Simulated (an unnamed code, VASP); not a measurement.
# HfCl4F in VASP and in the unnamed code

```
Hf Cl F
1.0
     5.06069    0.00000    0.00000
     0.00000    5.06069    0.00000
     0.00000    0.00000    7.13625
Hf Cl F
1 4 1
Direct
  0.00000 0.00000 0.00000
  0.50000 0.00000 0.74904
  0.00000 0.50000 0.25096
  0.50000 0.00000 0.25096
  0.00000 0.50000 0.74904
  0.50000 0.50000 0.50000
```

Change from the starting cell: species swapped into the Mg4SiGe type (P4/mmm, No. 123).

Alike in both runs: task relaxation of cell and atoms; functional PBE; k mesh 4 × 4 × 4; occupations gaussian, width 0.1 eV; no spin polarisation.

```csv
,VASP,unnamed code
version,VASP 6.6.1,unnamed code
potentials or method,"VASP PAW PBE potentials, release 64 (Hf_pv, Cl, F), cutoff 600 eV","scalar-relativistic, plane waves, PAW"
valence electrons in the cell,45,61
```

```tsv
	VASP	unnamed code	unnamed code less VASP
gap on the k mesh at the Fermi level, each at its own relaxed structure (eV)	none	none	-
relaxed volume (Å³/atom)	22.13	22.32	+0.194
relaxed cell length with the largest relative difference (Å)	4.301	4.317	+0.0157
```

A gap of «none» marks a metal or a gap that the smearing closes. VASP's potentials hold 45 valence electrons a cell and the unnamed code's 61, so a difference there can come from the potentials and not from the codes.

Spin-orbit coupling is off throughout. Noted on VASP's run: the volume moved by over 15 %.

How long it took:

- unnamed code: 60 s of wall time on 1 thread of an Intel Xeon Platinum 8259CL (Skylake/Cascade Lake), started by `dft run input.yaml --threads 1 --pin off --max-ram 2560MiB --backend cpu --events-out ev --progress --plain --runs-dir out`.

Each run was timed once on a host shared with other jobs, which can slow it. The unnamed code's time covers its whole relaxation, of 7 steps. The unnamed code was a development build.
